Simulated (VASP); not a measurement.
# W (Fm-3m) in VASP: single point with PBEsol

Aim: the single point of W with PBEsol.

Everything below comes from runs of VASP 6.6.1. Logs are shortened: lines on timing, memory, paths and dates and some standing lists are left out, and cuts for length are marked.

## (1) The cell of the first run

The structure is cubic, space group Fm-3m (No. 225). The conventional cell has a = 4.060 Å, b = 4.060 Å, c = 4.060 Å, α = 90.00°, β = 90.00°, γ = 90.00°. W (site symmetry m-3m) has 12 W at 2.87 Å within 3.8 Å.

This isn't the form of W at room conditions, which is bcc.

## (2) Single point, PBEsol

INCAR reads:

```
ALGO = Normal ; EDIFF = 1E-6
ENCUT = 500 ; GGA = PS
GGA_COMPAT = F ; ISIF = 2
ISMEAR = 1 ; LASPH = T
LCHARG = F ; LREAL = F
LWAVE = F ; NBANDS = 13
NELM = 120 ; PREC = Accurate
SIGMA = 0.1
```

KPOINTS reads:

```
k-points
0
Gamma
  17 17 17
```

POSCAR reads:

```
W
1.0
    0.0000000000      2.0300000000      2.0300000000
    2.0300000000      0.0000000000      2.0300000000
    2.0300000000      2.0300000000      0.0000000000
W
1
Direct
    0.0000000000      0.0000000000      0.0000000000
```

Potentials or basis: VASP PAW PBE potentials, release 64 (W_sv).

Run with:

```console
$ cat potpaw_PBE.64/W_sv/POTCAR > POTCAR
$ mpirun -np 1 vasp_std > vasp.out
```

OUTCAR:

```text
EDIFF = 1E-6
   ENCUT = 500
   GGA = PS
   ISIF = 2
   ISMEAR = 1
   LASPH = T
   LREAL = F
   NELM = 120
   PREC = Accurate

 ion  position               nearest neighbor table
   1  0.000  0.000  0.000-

  LATTYP: Found a face centered cubic cell.
 ALAT       =     4.0600000000

  Lattice vectors:

 A1 = (   0.0000000000,   2.0300000000,   2.0300000000)
 A2 = (   2.0300000000,   0.0000000000,   2.0300000000)
 A3 = (   2.0300000000,   2.0300000000,   0.0000000000)

Analysis of symmetry for initial positions (statically):
=====================================================================
 Subroutine PRICEL returns:
 Original cell was already a primitive cell.

 Routine SETGRP: Setting up the symmetry group for a
 face centered cubic supercell.

 Subroutine GETGRP returns: Found 48 space group operations
 (whereof 48 operations were pure point group operations)
 out of a pool of 48 trial point group operations.

The static configuration has the point symmetry O_h .

Analysis of symmetry for dynamics (positions and initial velocities):
=====================================================================
 Subroutine PRICEL returns:
 Original cell was already a primitive cell.

 Routine SETGRP: Setting up the symmetry group for a
 face centered cubic supercell.

 Subroutine GETGRP returns: Found 48 space group operations
 (whereof 48 operations were pure point group operations)
 out of a pool of 48 trial point group operations.

The dynamic configuration has the point symmetry O_h .

 Subroutine INISYM returns: Found 48 space group operations
 (whereof 48 operations are pure point group operations),
 and found     1 'primitive' translations

----------------------------------------------------------------------------------------

                                     Primitive cell

  volume of cell :      16.7309

  direct lattice vectors                    reciprocal lattice vectors
     0.000000000  2.030000000  2.030000000    -0.246305419  0.246305419  0.246305419
     2.030000000  0.000000000  2.030000000     0.246305419 -0.246305419  0.246305419
     2.030000000  2.030000000  0.000000000     0.246305419  0.246305419 -0.246305419

  length of vectors
     2.870853532  2.870853532  2.870853532     0.426613499  0.426613499  0.426613499

  position of ions in fractional coordinates (direct lattice)
     0.000000000  0.000000000  0.000000000

  ion indices of the primitive-cell ions
   primitive index   ion index
                 1           1

----------------------------------------------------------------------------------------

 KPOINTS: k-points

Automatic generation of k-mesh.
 Grid dimensions read from file:
 generate k-points for:   17   17   17

 Generating k-lattice:

  Cartesian coordinates                     Fractional coordinates (reciprocal lattice)
    -0.014488554  0.014488554  0.014488554     0.058823529  0.000000000  0.000000000
     0.014488554 -0.014488554  0.014488554     0.000000000  0.058823529  0.000000000
     0.014488554  0.014488554 -0.014488554     0.000000000  0.000000000  0.058823529

  Length of vectors
     0.025094912  0.025094912  0.025094912

  Shift w.r.t. Gamma in fractional coordinates (k-lattice)
     0.000000000  0.000000000  0.000000000

 Subroutine IBZKPT returns following result:
 ===========================================

 Found    165 irreducible k-points:

 Following reciprocal coordinates:
            Coordinates               Weight
  0.000000  0.000000  0.000000      1.000000
  0.058824  0.000000  0.000000      8.000000
  0.117647  0.000000  0.000000      8.000000
  0.176471  0.000000  0.000000      8.000000
  0.235294  0.000000  0.000000      8.000000
  0.294118  0.000000  0.000000      8.000000
[... 16 lines left out ...]
 -0.176471  0.058824  0.000000     24.000000
 -0.117647  0.058824  0.000000     24.000000
 [... further k-points ...]
   k-points           NKPTS =    165   k-points in BZ     NKDIM =    165   number of bands    NBANDS=     13
   number of dos      NEDOS =    301   number of ions     NIONS =      1
   total plane-waves  NPLWV =  13824
   dimension x,y,z NGX =    24 NGY =   24 NGZ =   24
   dimension x,y,z NGXF=    48 NGYF=   48 NGZF=   48
   ions per type =               1
   NGX,Y,Z   is equivalent  to a cutoff of  13.90, 13.90, 13.90 a.u.
   NGXF,Y,Z  is equivalent  to a cutoff of  27.80, 27.80, 27.80 a.u.
 SYSTEM =  unknown system
   PREC   = accura    normal or accurate (medium, high low for compatibility)
   ISTART =      0    job   : 0-new  1-cont  2-samecut
   ICHARG =      2    charge: 1-file 2-atom 10-const
   ISPIN  =      1    spin polarized calculation?
   LNONCOLLINEAR =      F non collinear calculations
   LSORBIT =      F    spin-orbit coupling
   LASPH  =      T    aspherical Exc in radial PAW
   ENCUT  =  500.0 eV  36.75 Ry    6.06 a.u.   5.23  5.23  5.23*2*pi/ulx,y,z
   NELM   =    120;   NELMIN=  2; NELMDL= -5     # of ELM steps
   EDIFF  = 0.1E-05   stopping-criterion for ELM
   LREAL  =      F    real-space projection
   EDIFFG = 0.1E-04   stopping-criterion for IOM
   NSW    =      0    number of steps for IOM
   IBRION =     -1    ionic relax: 0-MD 1-quasi-New 2-CG
   NFREE  =      0    steps in history (QN), initial steepest desc. (CG)
   ISIF   =      2    stress and relaxation
   ISYM   =      2    0-nonsym 1-usesym 2-fastsym
   POTIM  = 0.5000    time-step for ionic-motion
   TEBEG  =    0.0;   TEEND  =   0.0 temperature during run
   PSTRESS=    0.0 pullay stress
   NELECT =      14.0000    total number of electrons
   NUPDOWN=      -1.0000    fix difference up-down
   EMIN   =  10.00;   EMAX   =-10.00  energy-range for DOS
   EFERMI =   0.00;   METHOD = LEGACY
   ISMEAR =     1;   SIGMA  =   0.10  broadening in eV -4-tet -1-fermi 0-gaus
   EFERMI_NEDOS =   21; number of points for ismear=-14 and -15
   IALGO  =     38    algorithm
   IMIX   =      4    mixing-type and parameters
     AMIX     =   0.40;   BMIX     =  1.00
     AMIX_MAG =   1.60;   BMIX_MAG =  1.00
  volume/ion in A,a.u.               =      16.73       112.91
  Fermi-wavevector in a.u.,A,eV,Ry     =   1.542688  2.915258 32.380324  2.379887
  Thomas-Fermi vector in A             =   2.648457
   LORBIT       =      0    0 simple, 1 ext, 2 COOP (PROOUT), +10 PAW based schemes
   GGA     = PS    functional components
   LHFCALC =     F    Hartree Fock is set to
   AEXX    =    0.0000 exact exchange contribution
   IVDW    =     0    specifies the selected vdW correction
   LEPSILON=     F    determine dielectric tensor
   LRPA    =     F    only Hartree local field effects (RPA)
 non-spin polarized calculation
 Methfessel and Paxton  Order N= 1 SIGMA  =   0.10
  energy-cutoff  :      500.00
  volume of cell :       16.73
 maximum number of plane-waves:       444
 NGX is ok and might be reduce to    24

 number of electron      14.0000002 magnetization

 Free energy of the ion-electron system (eV)
  ---------------------------------------------------
  ext. energy  EPLUGINS =         0.00000000
  ---------------------------------------------------
  free energy    TOTEN  =       -13.27814964 eV

  energy without entropy =      -13.27709021  energy(sigma->0) =      -13.27779650

 E-fermi :  10.0480     XC(G=0): -13.4492

 val. band max:       10.0469074189   @ k =  -0.2941   0.1176   0.0000
 cond. band min:      10.0509365302   @ k =  -0.4706   0.1176   0.0000
 fundamental gap:      0.0040291114
 Fermi energy:        10.0480087673

 k-point     1 :       0.0000    0.0000    0.0000
  band No.  band energies     occupation
      1     -63.6164      2.00000
      2     -27.2656      2.00000
      3     -27.2656      2.00000
      4     -27.2656      2.00000
      5       1.1523      2.00000
      6       9.5180      2.00000
      7       9.5180      2.00000
      8       9.5180      2.00000
      9      12.5458      0.00000
     10      12.5458      0.00000
     11      22.8638      0.00000
     12      27.9423      0.00000
     13      27.9423      0.00000

 k-point     2 :       0.0588    0.0000    0.0000
  band No.  band energies     occupation
      1     -63.6131      2.00000
      2     -27.3044      2.00000
      3     -27.2706      2.00000
      4     -27.2706      2.00000
      5       1.3014      2.00000
      6       9.4028      2.00000
      7       9.5879      2.00000
      8       9.5879      2.00000
      9      12.4822      0.00000
     10      12.4822      0.00000
     11      23.1634      0.00000
     12      27.2727      0.00000
     13      28.2214      0.00000

 k-point     3 :       0.1176    0.0000    0.0000
  band No.  band energies     occupation
      1     -63.6038      2.00000
      2     -27.4147      2.00000
      3     -27.2848      2.00000
      4     -27.2848      2.00000
      5       1.7314      2.00000
      6       9.1102      2.00000
      7       9.7664      2.00050
      8       9.7664      2.00050
      9      12.3451      0.00000
     10      12.3451      0.00000
     11      23.9527      0.00000
     12      26.0550      0.00000
     13      29.0278      0.00000

 k-point     4 :       0.1765    0.0000    0.0000
  band No.  band energies     occupation
      1     -63.5895      2.00000
      2     -27.5790      2.00000
      3     -27.3064      2.00000
      4     -27.3064      2.00000
      5       2.3852      2.00000
      6       8.7700      2.00000
      7       9.9452      2.05557
      8       9.9452      2.05557
      9      12.2936      0.00000
     10      12.2936      0.00000
     11      24.2671      0.00000
     12      25.6557      0.00000
     13      30.2829      0.00000

 k-point     5 :       0.2353    0.0000    0.0000
  band No.  band energies     occupation
      1     -63.5723      2.00000
      2     -27.7726      2.00000
      3     -27.3321      2.00000
      4     -27.3321      2.00000
      5       3.1516      2.00000
      6       8.5491      2.00000
      7       9.9681      1.97970
      8       9.9681      1.97970
      9      12.5286      0.00000
     10      12.5286      0.00000
     11      23.2881      0.00000
     12      26.5605      0.00000
     13      31.8817      0.00000
[... 257 lines left out ...]
 k-point    22 :      -0.2353    0.0588    0.0000
  band No.  band energies     occupation
      1     -63.5641      2.00000
      2     -27.8412      2.00000
      3     -27.3811      2.00000
      4     -27.3293      2.00000
      5       3.5268      2.00000
      6       8.4269      2.00000
      7       9.8682      2.02902
      8      10.0420      1.10226
      9      12.1719      0.00000
     10      13.2564      0.00000
     11      23.1953      0.00000
     12      26.8038      0.00000
     13      31.1059      0.00000

 k-point    23 :      -0.1765    0.0588    0.0000
  band No.  band energies     occupation
      1     -63.5816      2.00000
      2     -27.6506      2.00000
      3     -27.3512      2.00000
      4     -27.3038      2.00000
      5       2.7573      2.00000
      6       8.5705      2.00000
      7       9.9778      1.92134
      8      10.0842      0.43000
      9      11.8630     -0.00000
     10      12.7841      0.00000
     11      24.2181      0.00000
     12      26.0600      0.00000
     13      29.8954      0.00000

 k-point    24 :      -0.1176    0.0588    0.0000
  band No.  band energies     occupation
      1     -63.5968      2.00000
      2     -27.4809      2.00000
      3     -27.3211      2.00000
      4     -27.2838      2.00000
      5       2.0532      2.00000
      6       8.8851      2.00000
      7       9.9003      2.05734
      8       9.9046      2.06092
      9      11.9624     -0.00000
     10      12.5869      0.00000
     11      24.5040      0.00000
     12      25.7040      0.00000
     13      28.8279      0.00000

 [... further k-points ...]

------------------------ aborting loop because EDIFF is reached ----------------------------------------

  FORCE on cell =-STRESS in cart. coord.  units (eV):
  Direction    XX          YY          ZZ          XY          YZ          ZX
  --------------------------------------------------------------------------------------
  -------------------------------------------------------------------------------------
  Total       -1.2593320     -1.2593320     -1.2593320     -0.0000000      0.0000000     -0.0000000
  in kB     -120.5959494   -120.5959494   -120.5959494     -0.0000000      0.0000000     -0.0000000
  external PRESSURE =    -120.5959494 kB  Pullay stress =       0.0000000 kB

 VOLUME and BASIS-vectors are now :
 -----------------------------------------------------------------------------
  energy-cutoff  :      500.00
  volume of cell :       16.73
      direct lattice vectors                 reciprocal lattice vectors
     0.000000000  2.030000000  2.030000000    -0.246305419  0.246305419  0.246305419
     2.030000000  0.000000000  2.030000000     0.246305419 -0.246305419  0.246305419
     2.030000000  2.030000000  0.000000000     0.246305419  0.246305419 -0.246305419

 POSITION                                       TOTAL-FORCE (eV/Angst)
 -----------------------------------------------------------------------------------
      0.00000      0.00000      0.00000        -0.000000      0.000000     -0.000000
 -----------------------------------------------------------------------------------
    total drift:                               -0.000000      0.000000      0.000000

  FREE ENERGIE OF THE ION-ELECTRON SYSTEM (eV)
  ---------------------------------------------------
  free  energy   TOTEN  =       -13.2781496395 eV

  energy  without entropy=      -13.2770902145  energy(sigma->0) =      -13.27779650
```

Wall time 16 s (1 thread of Intel Xeon (Emerald Rapids), shared host); peak memory 0.17 GiB.

Results:

```
Free energy            : -13.2781 eV
Pressure               : -12.1 GPa
Band gap on the k mesh : zero (bands 7 and 8 overlap by 3.33 eV)
```

Levels at points of the mesh, in eV from the Fermi level:
```csv
k point,band 4,band 5,band 6,band 7,band 8,band 9,band 10,band 11
"(0.00, 0.00, 0.00)",-37.31,-8.90,-0.53,-0.53,-0.53,2.50,2.50,12.82
```

Caveat: the cell stands under tension; the PAW data sets were made with another functional, which shifts forces and pressure a little; spin-orbit coupling is left out, which moves the levels of the heavy elements.
